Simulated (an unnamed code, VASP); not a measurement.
## One calculation of MoS2, two programs

File INCAR:

```
SYSTEM = MoS2
PREC = Accurate
ENCUT = 400
EDIFF = 1E-6
ISMEAR = 0
SIGMA = 0.05
LREAL = .FALSE.
LASPH = .TRUE.
NELM = 120
ALGO = Normal
ISIF = 2
LWAVE = .FALSE.
LCHARG = .FALSE.
LDIPOL = .TRUE.
IDIPOL = 3
DIPOL = 0.5 0.5 0.500
GGA = PE
NBANDS = 35
GGA_COMPAT = .FALSE.
NELMDL = -8
```

KPOINTS

```
Automatic mesh
0
G
  18 18 1
  0 0 0
```

The input POSCAR:

```
MoS2
1.0
    3.1841260800      0.0000000000      0.0000000000
   -1.5920630400      2.7575340800      0.0000000000
    0.0000000000      0.0000000000     37.4372503152
S Mo
4 2
Direct
    0.3333333330      0.6666666660      0.2270465894
    0.3333333330      0.6666666660      0.3099226067
    0.3333333330      0.6666666660      0.6897567538
    0.3333333330      0.6666666660      0.7732491425
    0.0000000000      0.0000000000      0.2684845980
    0.0000000000      0.0000000000      0.7315029866
```

Input for the unnamed code:

```yaml
crystal:
  lattice:
    - [3.18412608, 0.0, 0.0]
    - [-1.59206304, 2.75753408, 0.0]
    - [0.0, 0.0, 37.4372503152]
  atoms:
    - { symbol: S, position: [0.333333333, 0.666666666, 0.2270465894] }
    - { symbol: Mo, position: [0.0, 0.0, 0.268484598] }
    - { symbol: S, position: [0.333333333, 0.666666666, 0.3099226067] }
    - { symbol: S, position: [0.333333333, 0.666666666, 0.6897567538] }
    - { symbol: Mo, position: [0.0, 0.0, 0.7315029866] }
    - { symbol: S, position: [0.333333333, 0.666666666, 0.7732491425] }
basis:
  ecutwfc: 420
  fft_grid_basis: typed
kpoints:
  mp_grid: { grid: [18, 18, 1] }
hamiltonian:
  xc: pbe
scf:
  occupations: { method: gaussian, width: 0.05 }
output:
  forces: true
  eigenvalues: true
  band_densities:
    - { e_range: [-2.8, -2.0] }
    - { e_range: [-2.0, -1.4] }
    - { e_range: [-1.4, -1.05] }
    - { e_range: [-1.05, 0.0] }
    - { e_range: [0.0, 1.05] }
    - { e_range: [1.05, 1.4] }
    - { e_range: [1.4, 2.0] }
    - { e_range: [2.0, 2.6] }
  band_residual_tolerance: 1.0e-05
  write_potential: true
  elf: true
  write_density: true
  volumetric_format: npy
efield:
  axis: 3
  dipole_correction: true
  ramp_width: 0.04
checkpoint:
  read: start.run
  write: ck
  compress: false
  write_wavefunctions: false
  write_every: 100000
```

Alike in both runs: task single point; functional PBE; k mesh 18 × 18 × 1; occupations gaussian, width 0.05 eV; no spin polarisation.

|  | VASP | unnamed code |
| --- | --- | --- |
| version | VASP 6.6.1 | unnamed code |
| potentials or method | VASP PAW PBE potentials, release 64 (S, Mo_sv) | scalar-relativistic, plane waves, PAW |
| plane-wave cutoff (eV) | 400 | 420 |
| valence electrons in the cell | 52 | 52 |

The unnamed code gave:

| Item | Value |
| --- | --- |
| gap on the k mesh at the Fermi level (eV) | 1.59 |
| rms of the force components (eV/Å) | 0.073 |

Task: What did VASP give for the same quantities?

Result: gap on the k mesh at the Fermi level (eV): 1.60; rms of the force components (eV/Å): 0.070.

The unnamed code's warnings: published levels not confirmed, xc potential rough in thin density.

Cost of the runs:

- unnamed code: 148 s of wall time on 1 thread of an Intel Xeon at 2.5 GHz (Skylake/Cascade Lake), started by `dft run input.yaml --threads 1 --pin off --max-ram 2211MiB --backend cpu --events-out ev --progress --plain --runs-dir out`.

Each run was timed once on a host shared with other jobs, which can slow it. A run may also have computed things that aren't shown. The unnamed code was a development build.
